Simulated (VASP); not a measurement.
# InP (F-43m) in VASP: relaxation of cell and atoms with LDA

Aim: the relaxation of cell and atoms of InP with LDA.

Program: VASP 6.6.1. These are calculated values, not measurements. Logs are shortened: lines on timing, memory, paths and dates and some standing lists are left out, and cuts for length are marked.

### 1 The cell of the first run

The structure is cubic, space group F-43m (No. 216). The conventional cell has a = 5.890 Å, b = 5.890 Å, c = 5.890 Å, α = 90.00°, β = 90.00°, γ = 90.00°. In (site symmetry -43m) has 4 P at 2.55 Å within 3.4 Å. Within 3.4 Å of P (site symmetry -43m) lie 4 In at 2.55 Å.

### 2 Relaxation of cell and atoms, LDA

File INCAR:

```
SYSTEM = InP
  ALGO = Normal
  EDIFF = 1E-7
  EDIFFG = -0.002
  ENCUT = 500
  GGA_COMPAT = .False.
  IBRION = 2
  ISIF = 3
  ISMEAR = 0
  LASPH = .True.
  LCHARG = .False.
  LREAL = .False.
  LWAVE = .False.
  NELM = 120
  NELMIN = 4
  NSW = 100
  PREC = Accurate
  SIGMA = 0.02
```

File KPOINTS:

```
k-points
0
Gamma
  10 10 10
  0 0 0
```

File POSCAR:

```
InP
1.0
    0.0000000000      2.9450000000      2.9450000000
    2.9450000000      0.0000000000      2.9450000000
    2.9450000000      2.9450000000      0.0000000000
In P
1 1
Direct
    0.0000000000      0.0000000000      0.0000000000
    0.2500000000      0.2500000000      0.2500000000
```

Potentials or basis: VASP PAW LDA potentials, release 64 (In_d, P).

Launch:

```bash
> cat potpaw_LDA.64/In_d/POTCAR potpaw_LDA.64/P/POTCAR > POTCAR
> mpirun -np 1 vasp_std > vasp.out
```

OUTCAR:

```text
SYSTEM = InP
   EDIFF = 1E-7
   EDIFFG = -0.002
   ENCUT = 500
   IBRION = 2
   ISIF = 3
   ISMEAR = 0
   LASPH = .True.
   LREAL = .False.
   NELM = 120
   NELMIN = 4
   NSW = 100
   PREC = Accurate

 ion  position               nearest neighbor table
   1  0.000  0.000  0.000-   2 2.55   2 2.55   2 2.55   2 2.55
   2  0.250  0.250  0.250-   1 2.55   1 2.55   1 2.55   1 2.55

  LATTYP: Found a face centered cubic cell.
 ALAT       =     5.8900000000

  Lattice vectors:

 A1 = (   0.0000000000,   2.9450000000,   2.9450000000)
 A2 = (   2.9450000000,   0.0000000000,   2.9450000000)
 A3 = (   2.9450000000,   2.9450000000,   0.0000000000)

Analysis of symmetry for initial positions (statically):
=====================================================================
 Subroutine PRICEL returns:
 Original cell was already a primitive cell.

 Routine SETGRP: Setting up the symmetry group for a
 face centered cubic supercell.

 Subroutine GETGRP returns: Found 24 space group operations
 (whereof 24 operations were pure point group operations)
 out of a pool of 48 trial point group operations.

The static configuration has the point symmetry T_d .

Analysis of symmetry for dynamics (positions and initial velocities):
=====================================================================
 Subroutine PRICEL returns:
 Original cell was already a primitive cell.

 Routine SETGRP: Setting up the symmetry group for a
 face centered cubic supercell.

 Subroutine GETGRP returns: Found 24 space group operations
 (whereof 24 operations were pure point group operations)
 out of a pool of 48 trial point group operations.

The dynamic configuration has the point symmetry T_d .

 Subroutine INISYM returns: Found 24 space group operations
 (whereof 24 operations are pure point group operations),
 and found     1 'primitive' translations

----------------------------------------------------------------------------------------

                                     Primitive cell

  volume of cell :      51.0841

  direct lattice vectors                    reciprocal lattice vectors
     0.000000000  2.945000000  2.945000000    -0.169779287  0.169779287  0.169779287
     2.945000000  0.000000000  2.945000000     0.169779287 -0.169779287  0.169779287
     2.945000000  2.945000000  0.000000000     0.169779287  0.169779287 -0.169779287

  length of vectors
     4.164858941  4.164858941  4.164858941     0.294066351  0.294066351  0.294066351

  position of ions in fractional coordinates (direct lattice)
     0.000000000  0.000000000  0.000000000
     0.250000000  0.250000000  0.250000000

  ion indices of the primitive-cell ions
   primitive index   ion index
                 1           1
                 2           2

----------------------------------------------------------------------------------------

 KPOINTS: k-points

Automatic generation of k-mesh.
 Grid dimensions read from file:
 generate k-points for:   10   10   10

 Generating k-lattice:

  Cartesian coordinates                     Fractional coordinates (reciprocal lattice)
    -0.016977929  0.016977929  0.016977929     0.100000000  0.000000000  0.000000000
     0.016977929 -0.016977929  0.016977929     0.000000000  0.100000000  0.000000000
     0.016977929  0.016977929 -0.016977929     0.000000000  0.000000000  0.100000000

  Length of vectors
     0.029406635  0.029406635  0.029406635

  Shift w.r.t. Gamma in fractional coordinates (k-lattice)
     0.000000000  0.000000000  0.000000000

 Subroutine IBZKPT returns following result:
 ===========================================

 Found     47 irreducible k-points:

 Following reciprocal coordinates:
            Coordinates               Weight
  0.000000  0.000000  0.000000      1.000000
  0.100000  0.000000  0.000000      8.000000
  0.200000  0.000000  0.000000      8.000000
  0.300000  0.000000  0.000000      8.000000
  0.400000  0.000000  0.000000      8.000000
  0.500000  0.000000  0.000000      4.000000
[... 16 lines left out ...]
  0.300000  0.300000  0.000000      6.000000
  0.400000  0.300000  0.000000     24.000000
 [... further k-points ...]
   k-points           NKPTS =     47   k-points in BZ     NKDIM =     47   number of bands    NBANDS=     13
   number of dos      NEDOS =    301   number of ions     NIONS =      2
   total plane-waves  NPLWV =  27000
   dimension x,y,z NGX =    30 NGY =   30 NGZ =   30
   dimension x,y,z NGXF=    60 NGYF=   60 NGZF=   60
   ions per type =               1   1
   NGX,Y,Z   is equivalent  to a cutoff of  11.97, 11.97, 11.97 a.u.
   NGXF,Y,Z  is equivalent  to a cutoff of  23.95, 23.95, 23.95 a.u.
 SYSTEM =  InP
   PREC   = accura    normal or accurate (medium, high low for compatibility)
   ISTART =      0    job   : 0-new  1-cont  2-samecut
   ICHARG =      2    charge: 1-file 2-atom 10-const
   ISPIN  =      1    spin polarized calculation?
   LNONCOLLINEAR =      F non collinear calculations
   LSORBIT =      F    spin-orbit coupling
   LASPH  =      T    aspherical Exc in radial PAW
   ENCUT  =  500.0 eV  36.75 Ry    6.06 a.u.   7.59  7.59  7.59*2*pi/ulx,y,z
   NELM   =    120;   NELMIN=  4; NELMDL= -5     # of ELM steps
   EDIFF  = 0.1E-06   stopping-criterion for ELM
   LREAL  =      F    real-space projection
   EDIFFG = -.2E-02   stopping-criterion for IOM
   NSW    =    100    number of steps for IOM
   IBRION =      2    ionic relax: 0-MD 1-quasi-New 2-CG
   NFREE  =      1    steps in history (QN), initial steepest desc. (CG)
   ISIF   =      3    stress and relaxation
   ISYM   =      2    0-nonsym 1-usesym 2-fastsym
   POTIM  = 0.5000    time-step for ionic-motion
   TEBEG  =    0.0;   TEEND  =   0.0 temperature during run
   PSTRESS=    0.0 pullay stress
   NELECT =      18.0000    total number of electrons
   NUPDOWN=      -1.0000    fix difference up-down
   EMIN   =  10.00;   EMAX   =-10.00  energy-range for DOS
   EFERMI =   0.00;   METHOD = LEGACY
   ISMEAR =     0;   SIGMA  =   0.02  broadening in eV -4-tet -1-fermi 0-gaus
   EFERMI_NEDOS =   21; number of points for ismear=-14 and -15
   IALGO  =     38    algorithm
   IMIX   =      4    mixing-type and parameters
     AMIX     =   0.40;   BMIX     =  1.00
     AMIX_MAG =   1.60;   BMIX_MAG =  1.00
  volume/ion in A,a.u.               =      25.54       172.37
  Fermi-wavevector in a.u.,A,eV,Ry     =   1.156300  2.185089 18.191380  1.337029
  Thomas-Fermi vector in A             =   2.292921
   LORBIT       =      0    0 simple, 1 ext, 2 COOP (PROOUT), +10 PAW based schemes
   GGA     = CA    functional components
   LHFCALC =     F    Hartree Fock is set to
   AEXX    =    0.0000 exact exchange contribution
   IVDW    =     0    specifies the selected vdW correction
   LEPSILON=     F    determine dielectric tensor
   LRPA    =     F    only Hartree local field effects (RPA)
 conjugate gradient relaxation of ions
 non-spin polarized calculation
 Gauss-broadening in eV      SIGMA  =   0.02
  energy-cutoff  :      500.00
  volume of cell :       51.08
 maximum number of plane-waves:      1315
   NGX = 15   NGY = 15   NGZ = 15

--------------------------------------- Ionic step        1  -------------------------------------------

 number of electron      18.0000001 magnetization

 Free energy of the ion-electron system (eV)
  ---------------------------------------------------
  ext. energy  EPLUGINS =         0.00000000
  ---------------------------------------------------
  free energy    TOTEN  =        -9.66374955 eV

  energy without entropy =       -9.66374955  energy(sigma->0) =       -9.66374955

------------------------ aborting loop because EDIFF is reached ----------------------------------------

  FORCE on cell =-STRESS in cart. coord.  units (eV):
  Direction    XX          YY          ZZ          XY          YZ          ZX
  --------------------------------------------------------------------------------------
  -------------------------------------------------------------------------------------
  Total       -0.6778505     -0.6778505     -0.6778505      0.0000000      0.0000000      0.0000000
  in kB      -21.2597734    -21.2597734    -21.2597734      0.0000000      0.0000000      0.0000000
  external PRESSURE =     -21.2597734 kB  Pullay stress =       0.0000000 kB
[... 165 lines left out ...]
  energy  without entropy=       -9.6746407482  energy(sigma->0) =       -9.67464075

--------------------------------------- Ionic step        6  -------------------------------------------

 number of electron      18.0000011 magnetization

 Free energy of the ion-electron system (eV)
  ---------------------------------------------------
  ext. energy  EPLUGINS =         0.00000000
  ---------------------------------------------------
  free energy    TOTEN  =        -9.67464137 eV

  energy without entropy =       -9.67464137  energy(sigma->0) =       -9.67464137

 E-fermi :   5.3162     XC(G=0):  -9.6849

 val. band max:        5.1990648750   @ k =   0.0000   0.0000   0.0000
 cond. band min:       5.8028637003   @ k =   0.0000   0.0000   0.0000
 fundamental gap:      0.6037988254
 Fermi energy:         5.3162366799

 k-point     1 :       0.0000    0.0000    0.0000
  band No.  band energies     occupation
      1      -9.0237      2.00000
      2      -9.0237      2.00000
      3      -9.0237      2.00000
      4      -8.8599      2.00000
      5      -8.8599      2.00000
      6      -6.4654      2.00000
      7       5.1991      2.00000
      8       5.1991      2.00000
      9       5.1991      2.00000
     10       5.8029      0.00000
     11       9.1621      0.00000
     12       9.1621      0.00000
     13       9.1621      0.00000
[... 353 lines left out ...]
 k-point    24 :       0.4000    0.3000    0.0000
  band No.  band energies     occupation
      1      -9.1820      2.00000
      2      -8.9417      2.00000
      3      -8.9379      2.00000
      4      -8.8990      2.00000
      5      -8.8312      2.00000
      6      -4.7244      2.00000
      7       0.3363      2.00000
      8       2.9107      2.00000
      9       3.1934      2.00000
     10       7.2816      0.00000
     11       8.1242      0.00000
     12      11.9684      0.00000
     13      12.6472      0.00000

 [... further k-points ...]
[... 5 lines left out ...]
  --------------------------------------------------------------------------------------
  -------------------------------------------------------------------------------------
  Total        0.0007146      0.0007146      0.0007146     -0.0000000      0.0000000      0.0000000
  in kB        0.0231411      0.0231411      0.0231411     -0.0000000      0.0000000      0.0000000
  external PRESSURE =       0.0231411 kB  Pullay stress =       0.0000000 kB
[... 17 lines left out ...]
  FREE ENERGIE OF THE ION-ELECTRON SYSTEM (eV)
  ---------------------------------------------------
  free  energy   TOTEN  =        -9.6746413663 eV

  energy  without entropy=       -9.6746413663  energy(sigma->0) =       -9.67464137

 reached required accuracy - stopping structural energy minimisation
```

It took 67 s on 1 thread of Intel Xeon 8481C, shared host; peak memory 0.17 GiB.

What came out:

* Free energy: -9.6746 eV
* Relaxed volume: 24.74 Å³/atom
* Relaxed cell: a = 4.121 Å, b = 4.121 Å, c = 4.121 Å, α = 60.00°, β = 60.00°, γ = 60.00°
* Space group after relaxing (to 0.1 Å): F-43m (No. 216)
* Energy gained by relaxing: 5.4 meV/atom
* Ionic steps: 6
* Pressure after relaxing: 0.0 GPa
* Band gap on the k mesh: 0.60 eV

The path:
```tsv
step	energy change (eV)	largest force (eV/Å)	pressure (GPa)	volume (Å³)
1	0.0000	0.0000	-2.13	51.08
2	-0.0075	0.0000	1.30	48.62
3	-0.0109	0.0000	-0.02	49.48
4	-0.0109	0.0000	0.04	49.45
5	-0.0109	0.0000	-0.02	49.49
6	-0.0109	0.0000	0.00	49.48
```

Final structure:
```xyz
2
Lattice="0.0000 2.9138 2.9138 2.9138 0.0000 2.9138 2.9138 2.9138 0.0000" Properties=species:S:1:pos:R:3 pbc="T T T"
In    5.8276    2.9138    2.9138
P     1.4569    1.4569    1.4569
```

Levels at points of the mesh, in eV from the valence-band top:
| k point | band 6 | band 7 | band 8 | band 9 | band 10 | band 11 | band 12 | band 13 |
| --- | --- | --- | --- | --- | --- | --- | --- | --- |
| (0.00, 0.00, 0.00) | -11.66 | 0.00 | 0.00 | 0.00 | 0.60 | 3.96 | 3.96 | 3.96 |
| (0.50, 0.00, 0.00) | -9.85 | -5.92 | -1.02 | -1.02 | 1.37 | 4.71 | 4.71 | 6.93 |
| (0.50, 0.50, 0.00) | -9.16 | -5.93 | -2.42 | -2.42 | 1.57 | 2.12 | 9.10 | 9.55 |

Caveat: semilocal functionals underestimate gaps, and a narrow one can read as zero; spin-orbit coupling is left out, which moves the levels of the heavy elements.
